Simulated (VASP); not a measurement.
## Y: single point with PBEsol

Crystal: Y.

```
CELL_PARAMETERS angstrom
-1.98612 1.98612 1.98612
1.98612 -1.98612 1.98612
1.98612 1.98612 -1.98612
ATOMIC_POSITIONS crystal
Y 0.00000 0.00000 0.00000
```

This isn't the form of Y at room conditions, which is hcp.

* Program: VASP 6.6.1
* Task: single point
* Functional: PBEsol
* Potentials or basis: VASP PAW PBE potentials, release 64 (Y_sv)
* Cutoff: 500 eV
* k mesh: 20 × 20 × 20
* Occupations: gaussian, width 0.1 eV
* Spin: no spin polarisation
* Dipole correction: no
* Further INCAR settings: ALGO = Normal; EDIFF = 1e-06; NBANDS = 12

The pressure is -0.1 GPa. The band gap on the k mesh is zero (an odd number of electrons rules out a gap without spin polarisation).

Levels at points of the mesh, in eV from the Fermi level:
```
           k point  band 2  band 3  band 4  band 5  band 6  band 7  band 8  band 9
(0.00, 0.00, 0.00)  -22.33  -22.33  -22.33   -4.91    1.69    1.69    1.69    3.74
(0.50, 0.00, 0.00)  -22.98  -22.54  -22.33   -2.09    0.12    0.90    3.67    4.36
(0.50, 0.50, 0.50)  -22.78  -22.78  -22.78   -1.58   -1.58    5.55    5.55    5.55
```

Run time: 55 s on 1 thread of Intel(R) Xeon(R) Processor (Emerald Rapids), on a shared host, peak memory 0.25 GiB.

Caveat: the PAW data sets were made with another functional, which shifts forces and pressure a little.
